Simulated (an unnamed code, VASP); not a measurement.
## Two plane-wave programs on YZnC4N4

Contents of INCAR:

```
SYSTEM = YZnC4N4
PREC = Accurate
ENCUT = 520
EDIFF = 1E-7
ISMEAR = 0
SIGMA = 0.1
LREAL = .False.
LASPH = .True.
NELM = 150
ALGO = Normal
ISIF = 2
LWAVE = .False.
LCHARG = .True.
ISPIN = 2
MAGMOM = 0 0 1 1 1 1 1 1 1 1
LORBIT = 11
LMAXMIX = 4
GGA = PE
LELF = .True.
LVHAR = .True.
NBANDS = 44
```

Contents of KPOINTS:

```
Automatic mesh
0
Gamma
  2 2 4
  0 0 0
```

Contents of POSCAR:

```
YZnC4N4
1.0
    8.0712276516      0.0000000000      0.0000000000
    0.0000000000      8.0712276516      0.0000000000
    0.0000000000      0.0000000000      3.7966078536
Y Zn C N
1 1 4 4
Direct
    0.0000000000      0.0000000000      0.0000000000
    0.5000000000      0.5000000000      0.0000000000
    0.2198744397      0.7801255603      0.0000000000
    0.7801255603      0.2198744397      0.0000000000
    0.2198744397      0.2198744397      0.0000000000
    0.7801255603      0.7801255603      0.0000000000
    0.3220925326      0.6779074674      0.0000000000
    0.6779074674      0.3220925326      0.0000000000
    0.3220925326      0.3220925326      0.0000000000
    0.6779074674      0.6779074674      0.0000000000
```

Input for the unnamed code:

```yaml
crystal:
  lattice:
    - [8.0712276516, 0.0, 0.0]
    - [0.0, 8.0712276516, 0.0]
    - [0.0, 0.0, 3.7966078536]
  atoms:
    - { symbol: "Y", position: [0.0, 0.0, 0.0] }
    - { symbol: Zn, position: [0.5, 0.5, 0.0] }
    - { symbol: C, position: [0.2198744397, 0.7801255603, 0.0], spin: 1.0 }
    - { symbol: C, position: [0.7801255603, 0.2198744397, 0.0], spin: 1.0 }
    - { symbol: C, position: [0.2198744397, 0.2198744397, 0.0], spin: 1.0 }
    - { symbol: C, position: [0.7801255603, 0.7801255603, 0.0], spin: 1.0 }
    - { symbol: "N", position: [0.3220925326, 0.6779074674, 0.0], spin: 1.0 }
    - { symbol: "N", position: [0.6779074674, 0.3220925326, 0.0], spin: 1.0 }
    - { symbol: "N", position: [0.3220925326, 0.3220925326, 0.0], spin: 1.0 }
    - { symbol: "N", position: [0.6779074674, 0.6779074674, 0.0], spin: 1.0 }
basis:
  ecutwfc: 420
kpoints:
  mp_grid: { grid: [2, 2, 4] }
hamiltonian:
  xc: pbe
scf:
  occupations: { method: gaussian, width: 0.1 }
  lower_state_search: "off"
output:
  forces: true
  stress: true
  eigenvalues: true
  populations: true
magnetization:
  spin_polarized: true
```

Alike in both runs: task single point; functional PBE; k mesh 2 × 2 × 4; occupations gaussian, width 0.1 eV; collinear spin.

```csv
,VASP,unnamed code
version,VASP 6.6.1,unnamed code
potentials or method,"VASP PAW PBE potentials, release 64 (Y_sv, Zn, C, N)","scalar-relativistic, plane waves, PAW"
plane-wave cutoff (eV),520,420
valence electrons in the cell,59,59
```

```tsv
	VASP	unnamed code	unnamed code less VASP
gap on the k mesh at the Fermi level (eV)	none	none	-
pressure (GPa)	0.3	-0.1	-0.39
traceless stress, the component that is largest in VASP (GPa)	0.35	0.54	+0.186
rms of the force components (eV/Å)	0.290	0.068	-0.2215
net moment per atom (μB)	0.08	0.04	-0.041
size of the moment on the site where the two differ most (μB)	0.40	0.08	-0.326
```

Site moments also hang on the region over which each program counts them. Atom by atom the forces differ by 0.223 eV/Å (rms over components). A gap of «none» marks a metal or a gap that the smearing closes. One of these differences is far larger than is usual between the two programs; its cause wasn't traced. The unnamed code's warnings: seeded moment not kept.

The k mesh is coarse, so the values compare programs but aren't converged. Noted on VASP's run: the standard files for N, O and F lose accuracy on very short bonds.

Cost of the runs:

|  | unnamed code | VASP |
| --- | --- | --- |
| wall time | 7 s | not given |
| run on | 1 thread | 1 core |
| processor | AMD EPYC 9R45 (Zen 5) | AMD EPYC 7R43 (Zen 3) |
| launch command | `dft run input.yaml --threads 1 --pin off --max-ram 2560MiB --backend cpu --events-out ev --progress --plain --runs-dir out` | `mpirun -np 1 vasp_std > vasp.out` |

Each run was timed once on a host shared with other jobs, which can slow it. A run may also have computed things that aren't shown. The unnamed code was a development build. These times show the scale of the cost.
